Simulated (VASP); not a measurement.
# InGaP2: G0W0 quasiparticle levels with PBE

The system is InGaP2.

```
CELL_PARAMETERS angstrom
4.00433 0.00000 0.00000
0.00000 4.00433 0.00000
0.00000 0.00000 5.71260
ATOMIC_POSITIONS crystal
Ga 0.00000 0.00000 0.00000
P 0.00000 0.50000 0.22865
P 0.50000 0.00000 0.77135
In 0.50000 0.50000 0.50000
```

```
Program                         : VASP 6.6.1
Task                            : G0W0 quasiparticle levels
Functional                      : PBE
Potentials or basis             : VASP PAW PBE potentials, release 64 (Ga_d_GW, P_GW, In_d_GW)
Cutoff                          : 500 eV
k mesh                          : 6 × 6 × 4
Occupations                     : gaussian, width 0.01 eV
Spin                            : no spin polarisation
Dipole correction               : no
GW scheme                       : G0W0
GW iterations                   : 1
Cutoff of the response function : 80
Frequency points                : 96
Empty bands                     : 148
Further INCAR settings          : ALGO = EVGW0; EDIFF = 1e-08; NBANDS = 166
```

```json
{
  "Quasiparticle gap": "1.63 eV",
  "Least direct quasiparticle gap": "1.63 eV",
  "Band gap of the starting levels on the mesh": "0.92 eV",
  "Least direct gap of the starting levels on the mesh": "0.92 eV"
}
```

Wall time 100 min on 1 thread of Intel(R) Xeon(R) Platinum 8488C (Sapphire Rapids), with other jobs on the host, peak memory 3.3 GiB.

Caveat: bands, screening cutoff and mesh are small and nothing is extrapolated, so the quasiparticle values aren't converged; spin-orbit coupling is left out, which moves the levels of the heavy elements.
